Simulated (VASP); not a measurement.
# MnF2 (P4_2/mnm) in VASP: settings compared

Aim: see how the results for MnF2 move with the level of theory and the settings. Levels: PBE, r2SCAN, PBE+U. Tasks: single point.

Everything below comes from runs of VASP 6.6.1. Logs are shortened: lines on timing, memory, paths and dates and some standing lists are left out, and cuts for length are marked.

**1. The cell of the first run**

The structure is tetragonal, space group P4_2/mnm (No. 136). Conventional cell: a = 4.874 Å, b = 4.874 Å, c = 3.311 Å, α = 90.00°, β = 90.00°, γ = 90.00°. Mn (site symmetry mmm) has 6 F at 2.10 to 2.13 Å within 2.8 Å. Within 2.8 Å of F (site symmetry m2m) lie 3 Mn at 2.10 to 2.13 Å and 1 F at 2.68 Å.

**2. Single point, PBE**

Contents of INCAR:

```
SYSTEM = MnF2
  PREC = Accurate
  ENCUT = 520
  EDIFF = 1E-6
  ISMEAR = -1
  SIGMA = 0.05
  LREAL = .False.
  LASPH = .True.
  NELM = 80
  ALGO = Normal
  ISIF = 2
  LWAVE = .False.
  LCHARG = .True.
  GGA = PE
  LELF = .True.
  LVHAR = .True.
  NBANDS = 36
```

Contents of KPOINTS:

```
regular mesh
0
Gamma
  6 6 8
  0 0 0
```

Contents of POSCAR:

```
MnF2
1.0
    4.8738000000      0.0000000000      0.0000000000
    0.0000000000      4.8738000000      0.0000000000
    0.0000000000      0.0000000000      3.3107000000
Mn F
2 4
Direct
    0.0000000000      0.0000000000      0.0000000000
    0.5000000000      0.5000000000      0.5000000000
    0.3053000000      0.3053000000      0.0000000000
    0.1947000000      0.8053000000      0.5000000000
    0.6947000000      0.6947000000      0.0000000000
    0.8053000000      0.1947000000      0.5000000000
```

Potentials or basis: VASP PAW PBE potentials, release 64 (Mn_pv, F).

Started as:

```sh
cat potpaw_PBE.64/Mn_pv/POTCAR potpaw_PBE.64/F/POTCAR > POTCAR
mpirun -np 1 vasp_std > vasp.out
```

OUTCAR:

```text
SYSTEM = MnF2
   PREC = Accurate
   ENCUT = 520
   EDIFF = 1E-6
   ISMEAR = -1
   LREAL = .False.
   LASPH = .True.
   NELM = 80
   ISIF = 2
   GGA = PE

 ion  position               nearest neighbor table
   1  0.000  0.000  0.000-   3 2.10   5 2.10   4 2.13   6 2.13   4 2.13   6 2.13
   2  0.500  0.500  0.500-   4 2.10   6 2.10   5 2.13   3 2.13   3 2.13   5 2.13
   3  0.305  0.305  0.000-   1 2.10   2 2.13   2 2.13
   4  0.195  0.805  0.500-   2 2.10   1 2.13   1 2.13
   5  0.695  0.695  0.000-   1 2.10   2 2.13   2 2.13
   6  0.805  0.195  0.500-   2 2.10   1 2.13   1 2.13

  LATTYP: Found a simple tetragonal cell.
 ALAT       =     4.8738000000
 C/A-ratio  =     0.6792851574

  Lattice vectors:

 A1 = (   4.8738000000,   0.0000000000,   0.0000000000)
 A2 = (   0.0000000000,   4.8738000000,   0.0000000000)
 A3 = (   0.0000000000,   0.0000000000,   3.3107000000)

Analysis of symmetry for initial positions (statically):
=====================================================================
 Subroutine PRICEL returns:
 Original cell was already a primitive cell.

 Routine SETGRP: Setting up the symmetry group for a
 simple tetragonal supercell.

 Subroutine GETGRP returns: Found 16 space group operations
 (whereof  8 operations were pure point group operations)
 out of a pool of 16 trial point group operations.

The static configuration has the point symmetry D_2h.
 The point group associated with its full space group is D_4h.

Analysis of symmetry for dynamics (positions and initial velocities):
=====================================================================
 Subroutine PRICEL returns:
 Original cell was already a primitive cell.

 Routine SETGRP: Setting up the symmetry group for a
 simple tetragonal supercell.

 Subroutine GETGRP returns: Found 16 space group operations
 (whereof  8 operations were pure point group operations)
 out of a pool of 16 trial point group operations.

The dynamic configuration has the point symmetry D_2h.
 The point group associated with its full space group is D_4h.

 Subroutine INISYM returns: Found 16 space group operations
 (whereof  8 operations are pure point group operations),
 and found     1 'primitive' translations

----------------------------------------------------------------------------------------

                                     Primitive cell

  volume of cell :      78.6421

  direct lattice vectors                    reciprocal lattice vectors
     4.873800000  0.000000000  0.000000000     0.205178711  0.000000000  0.000000000
     0.000000000  4.873800000  0.000000000     0.000000000  0.205178711  0.000000000
     0.000000000  0.000000000  3.310700000     0.000000000  0.000000000  0.302050926

  length of vectors
     4.873800000  4.873800000  3.310700000     0.205178711  0.205178711  0.302050926

  position of ions in fractional coordinates (direct lattice)
     0.000000000  0.000000000  0.000000000
     0.500000000  0.500000000  0.500000000
     0.305300000  0.305300000  0.000000000
     0.194700000  0.805300000  0.500000000
     0.694700000  0.694700000  0.000000000
     0.805300000  0.194700000  0.500000000

  ion indices of the primitive-cell ions
   primitive index   ion index
                 1           1
                 2           2
                 3           3
                 4           4
                 5           5
                 6           6

----------------------------------------------------------------------------------------

 KPOINTS: regular mesh

Automatic generation of k-mesh.
 Grid dimensions read from file:
 generate k-points for:    6    6    8

 Generating k-lattice:

  Cartesian coordinates                     Fractional coordinates (reciprocal lattice)
     0.034196452  0.000000000  0.000000000     0.166666667  0.000000000  0.000000000
     0.000000000  0.034196452  0.000000000     0.000000000  0.166666667  0.000000000
     0.000000000  0.000000000  0.037756366     0.000000000  0.000000000  0.125000000

  Length of vectors
     0.034196452  0.034196452  0.037756366

  Shift w.r.t. Gamma in fractional coordinates (k-lattice)
     0.000000000  0.000000000  0.000000000

 Subroutine IBZKPT returns following result:
 ===========================================

 Found     50 irreducible k-points:

 Following reciprocal coordinates:
            Coordinates               Weight
  0.000000  0.000000  0.000000      1.000000
  0.166667  0.000000  0.000000      4.000000
  0.333333  0.000000  0.000000      4.000000
  0.500000  0.000000  0.000000      2.000000
  0.166667  0.166667  0.000000      4.000000
  0.333333  0.166667  0.000000      8.000000
[... 16 lines left out ...]
  0.333333  0.000000  0.250000      8.000000
  0.500000  0.000000  0.250000      4.000000
 [... further k-points ...]
   k-points           NKPTS =     50   k-points in BZ     NKDIM =     50   number of bands    NBANDS=     36
   number of dos      NEDOS =    301   number of ions     NIONS =      6
[... 51 lines left out ...]
   NGX = 19   NGY = 19   NGZ = 13

 number of electron      54.0000047 magnetization

 Free energy of the ion-electron system (eV)
  ---------------------------------------------------
  ext. energy  EPLUGINS =         0.00000000
  ---------------------------------------------------
  free energy    TOTEN  =       -33.50874847 eV

  energy without entropy =      -33.36625110  energy(sigma->0) =      -33.43749979

 E-fermi :   3.1741     XC(G=0):  -9.8508

 val. band max:        3.1723722674   @ k =   0.1667   0.0000   0.3750
 cond. band min:       3.1762905585   @ k =   0.3333   0.0000   0.3750
 fundamental gap:      0.0039182912
 Fermi energy:         3.1741167702

 k-point     1 :       0.0000    0.0000    0.0000
  band No.  band energies     occupation
      1     -44.8336      2.00000
      2     -44.8336      2.00000
      3     -44.7335      2.00000
      4     -44.7314      2.00000
      5     -44.7079      2.00000
      6     -44.7079      2.00000
[... 28 lines left out ...]
     35      10.2150      0.00000
     36      11.7447      0.00000

 k-point     2 :       0.1667    0.0000    0.0000
  band No.  band energies     occupation
      1     -44.8335      2.00000
      2     -44.8335      2.00000
      3     -44.7334      2.00000
      4     -44.7315      2.00000
      5     -44.7080      2.00000
      6     -44.7080      2.00000
[... 28 lines left out ...]
     35      10.4131      0.00000
     36      11.9758      0.00000

 k-point     3 :       0.3333    0.0000    0.0000
  band No.  band energies     occupation
      1     -44.8335      2.00000
      2     -44.8335      2.00000
      3     -44.7330      2.00000
      4     -44.7319      2.00000
      5     -44.7081      2.00000
      6     -44.7081      2.00000
[... 28 lines left out ...]
     35      10.9523      0.00000
     36      12.0026      0.00000

 k-point     4 :       0.5000    0.0000    0.0000
  band No.  band energies     occupation
      1     -44.8335      2.00000
      2     -44.8335      2.00000
      3     -44.7324      2.00000
      4     -44.7324      2.00000
      5     -44.7081      2.00000
      6     -44.7081      2.00000
[... 28 lines left out ...]
     35      11.6219      0.00000
     36      11.6219      0.00000

 k-point     5 :       0.1667    0.1667    0.0000
  band No.  band energies     occupation
      1     -44.8336      2.00000
      2     -44.8335      2.00000
      3     -44.7333      2.00000
      4     -44.7316      2.00000
      5     -44.7081      2.00000
      6     -44.7079      2.00000
[... 655 lines left out ...]
 k-point    22 :       0.1667    0.0000    0.2500
  band No.  band energies     occupation
      1     -44.8328      2.00000
      2     -44.8328      2.00000
      3     -44.7451      2.00000
      4     -44.7438      2.00000
      5     -44.7059      2.00000
      6     -44.7059      2.00000
[... 28 lines left out ...]
     35      11.6917      0.00000
     36      12.0562      0.00000

 k-point    23 :       0.3333    0.0000    0.2500
  band No.  band energies     occupation
      1     -44.8328      2.00000
      2     -44.8328      2.00000
      3     -44.7448      2.00000
      4     -44.7441      2.00000
      5     -44.7060      2.00000
      6     -44.7059      2.00000
[... 28 lines left out ...]
     35      12.1024      0.00000
     36      12.2368      0.00000

 k-point    24 :       0.5000    0.0000    0.2500
  band No.  band energies     occupation
      1     -44.8328      2.00000
      2     -44.8328      2.00000
      3     -44.7444      2.00000
      4     -44.7444      2.00000
      5     -44.7060      2.00000
      6     -44.7060      2.00000
[... 28 lines left out ...]
     35      12.3680      0.00000
     36      12.3680      0.00000

 [... further k-points ...]

------------------------ aborting loop because EDIFF is reached ----------------------------------------

  FORCE on cell =-STRESS in cart. coord.  units (eV):
  Direction    XX          YY          ZZ          XY          YZ          ZX
  --------------------------------------------------------------------------------------
  -------------------------------------------------------------------------------------
  Total       -6.9590901     -6.9590901     -9.2109727      0.0000000      0.0000000      0.0000000
  in kB     -141.7776604   -141.7776604   -187.6553037      0.0000000      0.0000000      0.0000000
  external PRESSURE =    -157.0702082 kB  Pullay stress =       0.0000000 kB

 VOLUME and BASIS-vectors are now :
 -----------------------------------------------------------------------------
  energy-cutoff  :      520.00
  volume of cell :       78.64
      direct lattice vectors                 reciprocal lattice vectors
     4.873800000  0.000000000  0.000000000     0.205178711  0.000000000  0.000000000
     0.000000000  4.873800000  0.000000000     0.000000000  0.205178711  0.000000000
     0.000000000  0.000000000  3.310700000     0.000000000  0.000000000  0.302050926

 POSITION                                       TOTAL-FORCE (eV/Angst)
 -----------------------------------------------------------------------------------
      0.00000      0.00000      0.00000         0.000000     -0.000000      0.000000
      2.43690      2.43690      1.65535         0.000000     -0.000000      0.000000
      1.48797      1.48797      0.00000         0.022064      0.022064     -0.000000
      0.94893      3.92487      1.65535        -0.022064      0.022064      0.000000
      3.38583      3.38583      0.00000        -0.022064     -0.022064      0.000000
      3.92487      0.94893      1.65535         0.022064     -0.022064      0.000000
 -----------------------------------------------------------------------------------
    total drift:                                0.000000      0.000000      0.000000

  FREE ENERGIE OF THE ION-ELECTRON SYSTEM (eV)
  ---------------------------------------------------
  free  energy   TOTEN  =       -33.5087484703 eV

  energy  without entropy=      -33.3662511020  energy(sigma->0) =      -33.43749979
```

It took 42 s on 1 thread of Intel Xeon 6975P-C (Granite Rapids), shared host; peak memory 0.25 GiB.

Results:

* Free energy: -33.5087 eV
* Pressure: -15.7 GPa
* Largest force: 0.031 eV/Å
* Band gap on the k mesh: zero (bands 27 and 28 overlap by 0.19 eV)

Forces in eV/Å, atoms in the order of the input:
```
Mn   0.000  0.000  0.000
Mn   0.000  0.000  0.000
F    0.022  0.022  0.000
F   -0.022  0.022  0.000
F   -0.022 -0.022  0.000
F    0.022 -0.022  0.000
```

Stress tensor (GPa, compression positive):
```
-14.18   0.00   0.00
  0.00 -14.18   0.00
  0.00   0.00 -18.77
```

Levels at points of the mesh, in eV from the Fermi level:
```csv
k point,band 25,band 26,band 27,band 28,band 29,band 30
"(0.00, 0.00, 0.00)",-0.30,-0.26,-0.26,0.23,0.27,1.22
"(0.50, 0.00, 0.00)",-0.15,-0.15,-0.03,-0.03,0.90,0.90
"(0.50, 0.50, 0.00)",-0.25,-0.25,-0.02,-0.02,0.70,0.70
"(0.00, 0.00, 0.50)",-0.09,-0.09,-0.08,-0.08,0.72,0.72
"(0.50, 0.00, 0.50)",-0.07,-0.07,0.05,0.05,0.39,0.39
"(0.50, 0.50, 0.50)",-0.14,-0.14,-0.05,-0.05,0.69,0.69
```

Caveat: the cell stands under tension; the run has no spin polarisation; semilocal functionals often make such compounds metallic where correlation or magnetic order opens a gap, which also shifts bond lengths. Spin polarisation is off, so any magnetic state and its effect on volume and gap are missing.

**3. Single point, r2SCAN**

POSCAR is that of step 2.

Contents of INCAR.step1:

```
SYSTEM = MnF2
ALGO = Normal ; EDIFF = 1E-4
ENCUT = 520 ; GGA = PE
ISMEAR = -1 ; LASPH = .True.
LCHARG = .False. ; LREAL = .False.
LWAVE = .True. ; NBANDS = 36
NELM = 80 ; PREC = Accurate
SIGMA = 0.05
```

Contents of INCAR.step2:

```
SYSTEM = MnF2
ALGO = Normal ; EDIFF = 1E-6
ENCUT = 520 ; ISIF = 2
ISMEAR = -1 ; ISTART = 1
LASPH = .True. ; LCHARG = .False.
LMIXTAU = .True. ; LREAL = .False.
LWAVE = .False. ; METAGGA = R2SCAN
NBANDS = 36 ; NELM = 80
PREC = Accurate ; SIGMA = 0.05
```

Contents of KPOINTS:

```
k-points
0
Gamma
  6 6 8
  0 0 0
```

Potentials or basis: VASP PAW PBE potentials, release 64 (Mn_pv, F).

Started as:

```sh
cat potpaw_PBE.64/Mn_pv/POTCAR potpaw_PBE.64/F/POTCAR > POTCAR
cp INCAR.step1 INCAR
mpirun -np 1 vasp_std > vasp.out
cp INCAR.step2 INCAR
mpirun -np 1 vasp_std > vasp.out
```

Wall time 2.9 min (1 thread of Intel Xeon 6975P-C (Granite Rapids), shared host); peak memory 0.27 GiB.

It converged, with:

- Free energy: -51.5152 eV
- Pressure: -19.2 GPa
- Largest force: 0.037 eV/Å
- Band gap on the k mesh: zero (bands 27 and 28 overlap by 0.17 eV)

Forces in eV/Å, atoms in the order of the input:
```
Mn   0.000  0.000  0.000
Mn   0.000  0.000  0.000
F    0.026  0.026  0.000
F   -0.026  0.026  0.000
F   -0.026 -0.026  0.000
F    0.026 -0.026  0.000
```

Stress tensor (GPa, compression positive):
```
-17.96   0.00   0.00
  0.00 -17.96   0.00
  0.00   0.00 -21.74
```

Levels at points of the mesh, in eV from the Fermi level:
| k point | band 24 | band 25 | band 26 | band 27 | band 28 | band 29 | band 30 | band 31 |
| --- | --- | --- | --- | --- | --- | --- | --- | --- |
| (0.00, 0.00, 0.00) | -0.41 | -0.30 | -0.30 | -0.26 | 0.32 | 1.02 | 2.18 | 2.18 |
| (0.50, 0.00, 0.00) | -0.34 | -0.23 | -0.23 | 0.02 | 0.02 | 1.71 | 1.71 | 2.12 |
| (0.50, 0.50, 0.00) | -0.42 | -0.29 | -0.29 | 0.03 | 0.03 | 1.46 | 1.46 | 2.18 |
| (0.00, 0.00, 0.50) | -0.16 | -0.15 | -0.15 | -0.10 | -0.10 | 1.64 | 1.64 | 1.75 |
| (0.50, 0.00, 0.50) | -0.46 | -0.09 | -0.09 | 0.03 | 0.03 | 1.35 | 1.35 | 2.22 |
| (0.50, 0.50, 0.50) | -0.21 | -0.21 | -0.21 | -0.09 | -0.09 | 1.71 | 1.71 | 1.75 |

Caveat: the cell stands under tension; the PAW data sets were made with another functional, which shifts forces and pressure a little; the run has no spin polarisation; semilocal functionals often make such compounds metallic where correlation or magnetic order opens a gap, which also shifts bond lengths. With open d or f shells a metallic result of r2SCAN can be an artefact of self-interaction; +U or a hybrid may open a gap.

**4. Single point, PBE+U**

Contents of INCAR:

```
SYSTEM = MnF2
  ALGO = Normal
  EDIFF = 1E-7
  ENCUT = 520
  GGA = PE
  ISIF = 2
  ISMEAR = -1
  LASPH = .TRUE.
  LCHARG = .FALSE.
  LDAU = .TRUE.
  LDAUJ = 0 0
  LDAUL = 2 -1
  LDAUPRINT = 1
  LDAUTYPE = 2
  LDAUU = 4 0
  LMAXMIX = 4
  LREAL = .FALSE.
  LWAVE = .FALSE.
  NBANDS = 36
  NELM = 150
  PREC = Accurate
  SIGMA = 0.05
```

Contents of KPOINTS:

```
k-points
0
G
  6 6 8
  0 0 0
```

POSCAR is that of step 3.

Started as:

```sh
cat potpaw_PBE.64/Mn_pv/POTCAR potpaw_PBE.64/F/POTCAR > POTCAR
mpirun -np 1 vasp_std > vasp.out
```

Wall time 54 s (1 thread of Intel Xeon 6975P-C (Granite Rapids), shared host); peak memory 0.24 GiB.

The run converged. Its results:

| Property | Result |
| --- | --- |
| Free energy | -28.6402 eV |
| Pressure | -11.1 GPa |
| Largest force | 0.039 eV/Å |
| Band gap on the k mesh | zero (bands 27 and 28 overlap by 0.26 eV) |

Forces on the atoms (eV/Å):
```
Mn   0.000  0.000  0.000
Mn   0.000  0.000  0.000
F    0.028  0.028  0.000
F   -0.028  0.028  0.000
F   -0.028 -0.028  0.000
F    0.028 -0.028  0.000
```

Stress tensor (GPa, compression positive):
```
-10.21   0.00   0.00
  0.00 -10.21   0.00
  0.00   0.00 -12.74
```

Levels at points of the mesh, in eV from the Fermi level:
```tsv
k point	band 25	band 26	band 27	band 28	band 29	band 30
(0.00, 0.00, 0.00)	-1.57	-1.53	-0.18	0.43	1.82	2.04
(0.50, 0.00, 0.00)	-1.52	-1.52	0.11	0.11	2.49	2.49
(0.50, 0.50, 0.00)	-1.56	-1.56	0.13	0.13	2.16	2.16
(0.00, 0.00, 0.50)	-1.30	-1.30	-0.07	-0.07	2.38	2.38
(0.50, 0.00, 0.50)	-1.30	-1.30	-0.07	-0.07	2.18	2.18
(0.50, 0.50, 0.50)	-1.31	-1.31	-0.13	-0.13	2.53	2.53
```

Eigenvalues of the final occupation matrices:
```tsv
site	spin	trace	eigenvalues
site 1 d	1	2.52	0.08 0.09 0.49 0.93 0.94
site 1 d	2	2.52	0.08 0.09 0.49 0.93 0.94
site 2 d	1	2.52	0.08 0.09 0.49 0.93 0.94
site 2 d	2	2.52	0.08 0.09 0.49 0.93 0.94
```

Caveat: the cell stands under tension; the run has no spin polarisation; U without spin polarisation on a metal has little footing.

**5. Overview**

```csv
level,U,gap on the mesh (eV),pressure (GPa),largest force (eV/Å)
PBE,-,none,-15.7,0.03
r2SCAN,-,none,-19.2,0.04
PBE+U,Mn d U = 4.0 eV,none,-11.1,0.04
```

Alike in all rows: task single point; potentials or basis VASP PAW PBE potentials, release 64 (Mn_pv, F); no spin polarisation; cell as given; k mesh 6 × 6 × 8; cutoff (eV) 520; smearing fermi-dirac 0.05 eV.

The pressure there spans -19.2 GPa (r2SCAN) to -11.1 GPa (PBE+U); a positive pressure means that this level wants a larger cell, a negative one a smaller.

Caveats: the cell stands under tension; the run has no spin polarisation; semilocal functionals often make such compounds metallic where correlation or magnetic order opens a gap, which also shifts bond lengths (at least some runs); the PAW data sets were made with another functional, which shifts forces and pressure a little (at least some runs); U without spin polarisation on a metal has little footing (at least some runs).

Total energies depend on the potentials used, so only differences within one code and one set of settings carry meaning.
